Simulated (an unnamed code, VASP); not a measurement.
AlCu4: VASP beside the unnamed code

```
Al Cu
1.0
     5.98550    0.00000    0.00000
     0.00000    5.98550    0.00000
     0.00000    0.00000    5.98550
Al Cu
4 16
Direct
  0.43949 0.93949 0.56051
  0.93949 0.56051 0.43949
  0.56051 0.43949 0.93949
  0.06051 0.06051 0.06051
  0.80954 0.30954 0.19046
  0.30954 0.19046 0.80954
  0.19046 0.80954 0.30954
  0.69046 0.69046 0.69046
  0.04693 0.87516 0.70178
  0.29822 0.54693 0.62484
  0.37516 0.79822 0.95307
  0.54693 0.62484 0.29822
  0.79822 0.95307 0.37516
  0.87516 0.70178 0.04693
  0.95307 0.37516 0.79822
  0.70178 0.04693 0.87516
  0.62484 0.29822 0.54693
  0.45307 0.12484 0.20178
  0.20178 0.45307 0.12484
  0.12484 0.20178 0.45307
```

Alike in both runs: functional r2SCAN; k mesh 6 × 6 × 6; occupations gaussian, width 0.1 eV; no spin polarisation.

The unnamed code relaxed the structure, and its values are those at the end. VASP's run is a single point on that final structure, the one shown.

```csv
,VASP,unnamed code
version,VASP 6.6.1,unnamed code
potentials or method,"VASP PAW PBE potentials, release 64 (Al, Cu)","scalar-relativistic, plane waves, PAW"
plane-wave cutoff (eV),520,500
valence electrons in the cell,188,316
```

The unnamed code gave:

```
gap on the k mesh at the Fermi level (eV) : none
pressure (GPa)                            : 25.1
```

**Question.** Which values does VASP return?

**Answer.** gap on the k mesh at the Fermi level (eV): none; pressure (GPa): 25.4.

VASP's potentials were made for PBE, not for r2SCAN. A gap of «none» marks a metal or a gap that the smearing closes. VASP's potentials hold 188 valence electrons a cell and the unnamed code's 316, so a difference there can come from the potentials and not from the codes. The unnamed code's warnings: stress scf threshold loose.

Run times:

- unnamed code: 141 s of wall time on 4 threads of a virtual AMD Turin (Zen 5), started by `dft run input.yaml --threads 4 --pin off --max-ram 10240MiB --backend cpu --events-out ev --progress --plain --runs-dir out`.

Each time is that of a single run on a shared host, so it is rough. The unnamed code's time covers its whole relaxation, of 3 steps. The unnamed code was a development build.
